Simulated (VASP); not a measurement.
Input of a VASP 6.6.1 run:

File INCAR:

```
  PREC = Accurate
  ENCUT = 600
  EDIFF = 1E-6
  ISMEAR = 0
  SIGMA = 0.05
  LREAL = F
  LASPH = T
  NELM = 80
  ALGO = Normal
  ISIF = 4
  LWAVE = F
  LCHARG = F
  GGA = PE
  IBRION = 2
  NSW = 60
  EDIFFG = -0.01
```

The input KPOINTS:

```
Automatic mesh
0
Gamma
  10 10 6
```

Contents of POSCAR:

```
LaF2
1.0
    3.6917423291      0.0000000000      0.0000000000
   -1.8458711645      3.1971426412      0.0000000000
    0.0000000000      0.0000000000      6.0290966059
La F
1 2
Direct
    0.0000000000      0.0000000000      0.0000000000
    0.3333333333      0.6666666667      0.2246628165
    0.6666666667      0.3333333333      0.7753371835
```

Potentials or basis: VASP PAW PBE potentials, release 64 (La, F).

The run is started by

```bash
$ cat potpaw_PBE.64/La/POTCAR potpaw_PBE.64/F/POTCAR > POTCAR
$ mpirun -np 1 vasp_std > vasp.out
```

Q: What does it give for the band gap on the k mesh?

A: Zero (an odd number of electrons rules out a gap without spin polarisation).

Final structure:
```
La F
1.0
     3.65276    0.00000    0.00000
    -1.82638    3.16338    0.00000
     0.00000    0.00000    6.15848
La F
1 2
Direct
  0.00000 0.00000 0.00000
  0.33333 0.66667 0.21796
  0.66667 0.33333 0.78204
```

Caveat: spin-orbit coupling is left out, which moves the levels of the heavy elements; an odd number of electrons without spin polarisation forces a metal; a magnetic or distorted state may lie lower.

Run time: the PBE cell relaxation behind this (3 atoms in its input) took 3.6 min (wall time) on one MPI rank of Intel Xeon 6975P-C (Granite Rapids). The host was shared with other jobs.
